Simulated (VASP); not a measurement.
## LiNbO3: single point with LDA

The system is LiNbO3.

```
Li Nb O
1.0
     2.54511    1.46942    4.80992
    -2.54511    1.46942    4.80992
     0.00000   -2.93884    4.80992
Li Nb O
2 2 6
Direct
  0.28205 0.28205 0.28205
  0.78205 0.78205 0.78205
  0.99854 0.99854 0.99854
  0.49854 0.49854 0.49854
  0.10626 0.36677 0.71805
  0.71805 0.10626 0.36677
  0.36677 0.71805 0.10626
  0.21805 0.86677 0.60626
  0.86677 0.60626 0.21805
  0.60626 0.21805 0.86677
```

```json
{
  "Program": "VASP 6.6.1",
  "Task": "single point",
  "Functional": "LDA",
  "Potentials or basis": "VASP PAW LDA potentials, release 64 (Li_sv, Nb_sv, O)",
  "Cutoff": "750 eV",
  "k mesh": "6 × 6 × 6",
  "Occupations": "gaussian, width 0.05 eV",
  "Spin": "no spin polarisation"
}
```

```yaml
Pressure: -12.0 GPa
Largest_force: 0.614 eV/Å
Band_gap_on_the_k_mesh: 3.20 eV
```

Forces in eV/Å, atoms in the order of the input:
```
Li   0.000  0.000  0.036
Li   0.000  0.000  0.036
Nb   0.000  0.000  0.399
Nb   0.000  0.000  0.399
O    0.396 -0.445 -0.145
O    0.187  0.566 -0.145
O   -0.584 -0.121 -0.145
O    0.584 -0.121 -0.145
O   -0.396 -0.445 -0.145
O   -0.187  0.566 -0.145
```

Stress tensor (GPa, compression positive):
```
 -9.69   0.00   0.00
  0.00  -9.69   0.00
  0.00   0.00 -16.61
```

Levels at points of the mesh, in eV from the valence-band top:
| k point | band 30 | band 31 | band 32 | band 33 | band 34 | band 35 | band 36 | band 37 | band 38 | band 39 |
| --- | --- | --- | --- | --- | --- | --- | --- | --- | --- | --- |
| (0.00, 0.00, 0.00) | -0.63 | -0.61 | -0.61 | 0.00 | 0.00 | 3.20 | 3.20 | 3.77 | 4.76 | 4.76 |
| (0.50, 0.00, 0.00) | -0.54 | -0.37 | -0.37 | -0.24 | -0.24 | 3.57 | 3.57 | 4.39 | 4.39 | 4.57 |
| (0.50, 0.50, 0.00) | -1.04 | -0.75 | -0.72 | -0.47 | -0.22 | 3.29 | 3.75 | 4.22 | 4.25 | 4.88 |
| (0.50, 0.50, 0.50) | -0.75 | -0.26 | -0.26 | -0.26 | -0.26 | 4.43 | 4.43 | 4.49 | 4.49 | 4.49 |

Run time: 8.6 min on 1 thread of Oxide Virtual Turin-like Processor, on a shared host, peak memory 0.38 GiB.

Caveat: the stress differs along the axes, from -17 to -10 GPa. Expect the measured gap to be larger: semilocal functionals such as LDA lack the derivative discontinuity.
